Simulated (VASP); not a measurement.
# Al3BSb2 (P3m1) in VASP: notebook

Runs on Al3BSb2. Level: PBE. Tasks: single point, relaxation of cell and atoms.

All numbers are computed with VASP 6.6.1; they aren't measurements. Logs are shortened: lines on timing, memory, paths and dates and some standing lists are left out, and cuts for length are marked.

**1. The cell of the first run**

The structure is trigonal, space group P3m1 (No. 156). Conventional cell: a = 3.980 Å, b = 3.980 Å, c = 8.829 Å, α = 90.00°, β = 90.00°, γ = 120.00°. Al (site symmetry 3m) has 3 B at 2.65 Å and 6 Sb at 2.94 to 3.11 Å and 1 Al at 3.43 Å within 3.5 Å. Al (site symmetry 3m) has 4 Al at 2.78 to 3.43 Å and 3 Sb at 2.80 Å within 3.7 Å. Within 3.3 Å of Al (site symmetry 3m) lie 1 B at 2.50 Å and 3 Al at 2.78 Å and 3 Sb at 2.88 Å. Within 3.2 Å of B (site symmetry 3m) lie 3 Sb at 2.42 Å and 4 Al at 2.50 to 2.65 Å. Sb (site symmetry 3m) has 3 B at 2.42 Å and 6 Al at 2.88 to 3.11 Å within 3.2 Å. Sb (site symmetry 3m) has 6 Al at 2.80 to 2.94 Å within 3.7 Å.

The cell was built from a structure type or drawn by symmetry, and may not be a known phase.

**2. Single point, PBE**

File INCAR:

```
PREC     = Accurate       # precision mode
ENCUT    = 500            # plane-wave cutoff, eV
EDIFF    = 1E-6           # SCF threshold, eV
ISMEAR   = 0              # smearing method
SIGMA    = 0.2            # smearing width, eV
LREAL    = False          # projectors in reciprocal space
LASPH    = True           # aspherical terms in the spheres
NELM     = 120            # most SCF steps
ALGO     = Normal         # electronic algorithm
ISIF     = 2              # what is computed and relaxed
LWAVE    = False          # write WAVECAR
LCHARG   = False          # write CHGCAR
GGA      = PE             # functional
NBANDS   = 20             # bands
GGA_COMPAT= False
```

File KPOINTS:

```
regular mesh
0
Gamma
  4 4 3
```

File POSCAR:

```
Al3BSb2
1.0
    3.9801467209      0.0000000000      0.0000000000
   -1.9900733605      3.4469081711      0.0000000000
    0.0000000000      0.0000000000      8.8292634299
Al B Sb
3 1 2
Direct
    0.6666666667      0.3333333333      0.4624621241
    0.6666666667      0.3333333333      0.0735454681
    0.0000000000      0.0000000000      0.8957238121
    0.0000000000      0.0000000000      0.6130469364
    0.3333333333      0.6666666667      0.7000342827
    0.3333333333      0.6666666667      0.2551873967
```

Potentials or basis: VASP PAW PBE potentials, release 64 (Al, B, Sb).

Launch:

```console
cat potpaw_PBE.64/Al/POTCAR potpaw_PBE.64/B/POTCAR potpaw_PBE.64/Sb/POTCAR > POTCAR
mpirun -np 1 vasp_std > vasp.out
```

OUTCAR:

```text
PREC = Accurate
   ENCUT = 500
   EDIFF = 1E-6
   ISMEAR = 0
   LREAL = False
   LASPH = True
   NELM = 120
   ISIF = 2
   GGA = PE

 ion  position               nearest neighbor table
   1  0.667  0.333  0.462-   4 2.65   4 2.65   4 2.65   6 2.94   6 2.94   6 2.94   5 3.11   5 3.11
                             5 3.11
   2  0.667  0.333  0.074-   3 2.78   3 2.78   3 2.78   6 2.80   6 2.80   6 2.80
   3  0.000  0.000  0.896-   4 2.50   2 2.78   2 2.78   2 2.78   5 2.88   5 2.88   5 2.88
   4  0.000  0.000  0.613-   5 2.42   5 2.42   5 2.42   3 2.50   1 2.65   1 2.65   1 2.65
   5  0.333  0.667  0.700-   4 2.42   4 2.42   4 2.42   3 2.88   3 2.88   3 2.88   1 3.11   1 3.11
                             1 3.11
   6  0.333  0.667  0.255-   2 2.80   2 2.80   2 2.80   1 2.94   1 2.94   1 2.94

  LATTYP: Found a hexagonal cell.
 ALAT       =     3.9801467209
 C/A-ratio  =     2.2183261194

  Lattice vectors:

 A1 = (   3.9801467209,   0.0000000000,   0.0000000000)
 A2 = (  -1.9900733605,   3.4469081711,   0.0000000000)
 A3 = (   0.0000000000,   0.0000000000,   8.8292634299)

Analysis of symmetry for initial positions (statically):
=====================================================================
 Subroutine PRICEL returns:
 Original cell was already a primitive cell.

 Routine SETGRP: Setting up the symmetry group for a
 hexagonal supercell.

 Subroutine GETGRP returns: Found  6 space group operations
 (whereof  6 operations were pure point group operations)
 out of a pool of 24 trial point group operations.

The static configuration has the point symmetry C_3v.

Analysis of symmetry for dynamics (positions and initial velocities):
=====================================================================
 Subroutine PRICEL returns:
 Original cell was already a primitive cell.

 Routine SETGRP: Setting up the symmetry group for a
 hexagonal supercell.

 Subroutine GETGRP returns: Found  6 space group operations
 (whereof  6 operations were pure point group operations)
 out of a pool of 24 trial point group operations.

The dynamic configuration has the point symmetry C_3v.

 Subroutine INISYM returns: Found  6 space group operations
 (whereof  6 operations are pure point group operations),
 and found     1 'primitive' translations

----------------------------------------------------------------------------------------

                                     Primitive cell

  volume of cell :     121.1304

  direct lattice vectors                    reciprocal lattice vectors
     3.980146721  0.000000000  0.000000000     0.251247019  0.145057534  0.000000000
    -1.990073361  3.446908171  0.000000000     0.000000000  0.290115068  0.000000000
     0.000000000  0.000000000  8.829263430     0.000000000  0.000000000  0.113259731

  length of vectors
     3.980146721  3.980146721  8.829263430     0.290115068  0.290115068  0.113259731

  position of ions in fractional coordinates (direct lattice)
     0.666666667  0.333333333  0.462462124
     0.666666667  0.333333333  0.073545468
     0.000000000  0.000000000  0.895723812
     0.000000000  0.000000000  0.613046936
     0.333333333  0.666666667  0.700034283
     0.333333333  0.666666667  0.255187397

  ion indices of the primitive-cell ions
   primitive index   ion index
                 1           1
                 2           2
                 3           3
                 4           4
                 5           5
                 6           6

----------------------------------------------------------------------------------------

 KPOINTS: regular mesh

Automatic generation of k-mesh.
 Grid dimensions read from file:
 generate k-points for:    4    4    3

 Generating k-lattice:

  Cartesian coordinates                     Fractional coordinates (reciprocal lattice)
     0.062811755  0.036264384  0.000000000     0.250000000  0.000000000  0.000000000
     0.000000000  0.072528767  0.000000000     0.000000000  0.250000000  0.000000000
     0.000000000  0.000000000  0.037753244     0.000000000  0.000000000  0.333333333

  Length of vectors
     0.072528767  0.072528767  0.037753244

  Shift w.r.t. Gamma in fractional coordinates (k-lattice)
     0.000000000  0.000000000  0.000000000

 Subroutine IBZKPT returns following result:
 ===========================================

 Found      9 irreducible k-points:

 Following reciprocal coordinates:
            Coordinates               Weight
  0.000000  0.000000  0.000000      1.000000
  0.250000 -0.000000  0.000000      6.000000
  0.500000 -0.000000  0.000000      3.000000
  0.250000  0.250000  0.000000      6.000000
  0.000000  0.000000  0.333333      2.000000
  0.250000 -0.000000  0.333333      6.000000
  0.000000  0.250000  0.333333      6.000000
  0.500000 -0.000000  0.333333      6.000000
  0.250000  0.250000  0.333333     12.000000
   k-points           NKPTS =      9   k-points in BZ     NKDIM =      9   number of bands    NBANDS=     20
   number of dos      NEDOS =    301   number of ions     NIONS =      6
   total plane-waves  NPLWV =  57600
   dimension x,y,z NGX =    30 NGY =   30 NGZ =   64
   dimension x,y,z NGXF=    60 NGYF=   60 NGZF=  128
   ions per type =               3   1   2
   NGX,Y,Z   is equivalent  to a cutoff of  12.53, 12.53, 12.05 a.u.
   NGXF,Y,Z  is equivalent  to a cutoff of  25.06, 25.06, 24.10 a.u.
 SYSTEM =  unknown system
   PREC   = accura    normal or accurate (medium, high low for compatibility)
   ISTART =      0    job   : 0-new  1-cont  2-samecut
   ICHARG =      2    charge: 1-file 2-atom 10-const
   ISPIN  =      1    spin polarized calculation?
   LNONCOLLINEAR =      F non collinear calculations
   LSORBIT =      F    spin-orbit coupling
   LASPH  =      T    aspherical Exc in radial PAW
   ENCUT  =  500.0 eV  36.75 Ry    6.06 a.u.   7.26  7.26 16.10*2*pi/ulx,y,z
   NELM   =    120;   NELMIN=  2; NELMDL= -5     # of ELM steps
   EDIFF  = 0.1E-05   stopping-criterion for ELM
   LREAL  =      F    real-space projection
   EDIFFG = 0.1E-04   stopping-criterion for IOM
   NSW    =      0    number of steps for IOM
   IBRION =     -1    ionic relax: 0-MD 1-quasi-New 2-CG
   NFREE  =      0    steps in history (QN), initial steepest desc. (CG)
   ISIF   =      2    stress and relaxation
   ISYM   =      2    0-nonsym 1-usesym 2-fastsym
   POTIM  = 0.5000    time-step for ionic-motion
   TEBEG  =    0.0;   TEEND  =   0.0 temperature during run
   PSTRESS=    0.0 pullay stress
   NELECT =      22.0000    total number of electrons
   NUPDOWN=      -1.0000    fix difference up-down
   EMIN   =  10.00;   EMAX   =-10.00  energy-range for DOS
   EFERMI =   0.00;   METHOD = LEGACY
   ISMEAR =     0;   SIGMA  =   0.20  broadening in eV -4-tet -1-fermi 0-gaus
   EFERMI_NEDOS =   21; number of points for ismear=-14 and -15
   IALGO  =     38    algorithm
   IMIX   =      4    mixing-type and parameters
     AMIX     =   0.40;   BMIX     =  1.00
     AMIX_MAG =   1.60;   BMIX_MAG =  1.00
  volume/ion in A,a.u.               =      20.19       136.24
  Fermi-wavevector in a.u.,A,eV,Ry     =   0.927110  1.751984 11.694658  0.859533
  Thomas-Fermi vector in A             =   2.053145
   LORBIT       =      0    0 simple, 1 ext, 2 COOP (PROOUT), +10 PAW based schemes
   GGA     = PE    functional components
   LHFCALC =     F    Hartree Fock is set to
   AEXX    =    0.0000 exact exchange contribution
   IVDW    =     0    specifies the selected vdW correction
   LEPSILON=     F    determine dielectric tensor
   LRPA    =     F    only Hartree local field effects (RPA)
 non-spin polarized calculation
 Gauss-broadening in eV      SIGMA  =   0.20
  energy-cutoff  :      500.00
  volume of cell :      121.13
 maximum number of plane-waves:      3111
 NGX is ok and might be reduce to    30
   NGX = 15   NGY = 15   NGZ = 33

 number of electron      21.9999999 magnetization

 Free energy of the ion-electron system (eV)
  ---------------------------------------------------
  ext. energy  EPLUGINS =         0.00000000
  ---------------------------------------------------
  free energy    TOTEN  =       -23.73017654 eV

  energy without entropy =      -23.69139058  energy(sigma->0) =      -23.71078356

 E-fermi :   6.9369     XC(G=0):  -9.8968

 val. band max:        6.9086017469   @ k =   0.2500   0.2500   0.3333
 cond. band min:       7.2625676982   @ k =   0.0000   0.0000   0.0000
 fundamental gap:      0.3539659513
 Fermi energy:         6.9368635766

 k-point     1 :       0.0000    0.0000    0.0000
  band No.  band energies     occupation
      1      -5.6108      2.00000
      2      -3.8419      2.00000
      3      -1.2059      2.00000
      4       2.8182      2.00000
      5       3.4752      2.00000
      6       5.1824      2.00000
[... 12 lines left out ...]
     19      11.1227      0.00000
     20      11.8553      0.00000

 k-point     2 :       0.2500   -0.0000    0.0000
  band No.  band energies     occupation
      1      -4.9089      2.00000
      2      -3.1923      2.00000
      3      -0.4387      2.00000
      4       1.2693      2.00000
      5       3.0824      2.00000
      6       3.9539      2.00000
[... 12 lines left out ...]
     19      12.2608      0.00000
     20      12.3973      0.00000

 k-point     3 :       0.5000   -0.0000    0.0000
  band No.  band energies     occupation
      1      -3.4918      2.00000
      2      -2.1045      2.00000
      3      -1.4444      2.00000
      4       1.0205      2.00000
      5       1.6926      2.00000
      6       2.0885      2.00000
[... 12 lines left out ...]
     19      12.3935      0.00000
     20      12.9331      0.00000

 k-point     4 :       0.2500    0.2500    0.0000
  band No.  band energies     occupation
      1      -3.6511      2.00000
      2      -2.1549      2.00000
      3      -0.6668      2.00000
      4       1.0254      2.00000
      5       1.0656      2.00000
      6       2.2434      2.00000
[... 84 lines left out ...]
 k-point     8 :       0.5000   -0.0000    0.3333
  band No.  band energies     occupation
      1      -3.4687      2.00000
      2      -2.1667      2.00000
      3      -1.4331      2.00000
      4       0.6856      2.00000
      5       2.1932      2.00000
      6       2.8621      2.00000
[... 12 lines left out ...]
     19      12.7151      0.00000
     20      13.2483      0.00000

 k-point     9 :       0.2500    0.2500    0.3333
  band No.  band energies     occupation
      1      -3.6251      2.00000
      2      -2.2448      2.00000
      3      -0.6545      2.00000
      4       1.0586      2.00000
      5       1.3472      2.00000
      6       2.2317      2.00000
[... 12 lines left out ...]
     19      12.4104      0.00000
     20      12.8919      0.00000

------------------------ aborting loop because EDIFF is reached ----------------------------------------

  FORCE on cell =-STRESS in cart. coord.  units (eV):
  Direction    XX          YY          ZZ          XY          YZ          ZX
  --------------------------------------------------------------------------------------
  -------------------------------------------------------------------------------------
  Total        0.0288570      0.0288570      0.1162661     -0.0000000      0.0000000      0.0000000
  in kB        0.3816884      0.3816884      1.5378370     -0.0000000      0.0000000      0.0000000
  external PRESSURE =       0.7670713 kB  Pullay stress =       0.0000000 kB

 VOLUME and BASIS-vectors are now :
 -----------------------------------------------------------------------------
  energy-cutoff  :      500.00
  volume of cell :      121.13
      direct lattice vectors                 reciprocal lattice vectors
     3.980146721  0.000000000  0.000000000     0.251247019  0.145057534  0.000000000
    -1.990073361  3.446908171  0.000000000     0.000000000  0.290115068  0.000000000
     0.000000000  0.000000000  8.829263430     0.000000000  0.000000000  0.113259731

 POSITION                                       TOTAL-FORCE (eV/Angst)
 -----------------------------------------------------------------------------------
      1.99007      1.14897      4.08320        -0.000000      0.000000      0.029442
      1.99007      1.14897      0.64935        -0.000000      0.000000     -0.035767
      0.00000      0.00000      7.90858        -0.000000      0.000000      0.005077
      0.00000      0.00000      5.41275        -0.000000      0.000000     -0.017658
     -0.00000      2.29794      6.18079         0.000000      0.000000     -0.003400
     -0.00000      2.29794      2.25312         0.000000     -0.000000      0.022306
 -----------------------------------------------------------------------------------
    total drift:                                0.000000     -0.000000     -0.000061

  FREE ENERGIE OF THE ION-ELECTRON SYSTEM (eV)
  ---------------------------------------------------
  free  energy   TOTEN  =       -23.7301765411 eV

  energy  without entropy=      -23.6913905754  energy(sigma->0) =      -23.71078356
```

It took 28 s on 1 thread of Intel Xeon 8259CL, shared host; peak memory 0.24 GiB.

Results:

```yaml
Free_energy: -23.7302 eV
Pressure: 0.1 GPa
Largest_force: 0.036 eV/Å
Band_gap_on_the_k_mesh: zero (bands 11 and 12 overlap by 1.60 eV)
```

Forces in eV/Å, atoms in the order of the input:
```
Al   0.000  0.000  0.029
Al   0.000  0.000 -0.036
Al   0.000  0.000  0.005
B    0.000  0.000 -0.018
Sb   0.000  0.000 -0.003
Sb   0.000  0.000  0.022
```

Caveat: the k points lie up to 0.46 Å⁻¹ apart, too coarse for converged energies and pressures of a metal; spin-orbit coupling is left out, which moves the levels of the heavy elements.

(Continued in part 2 of 3.)
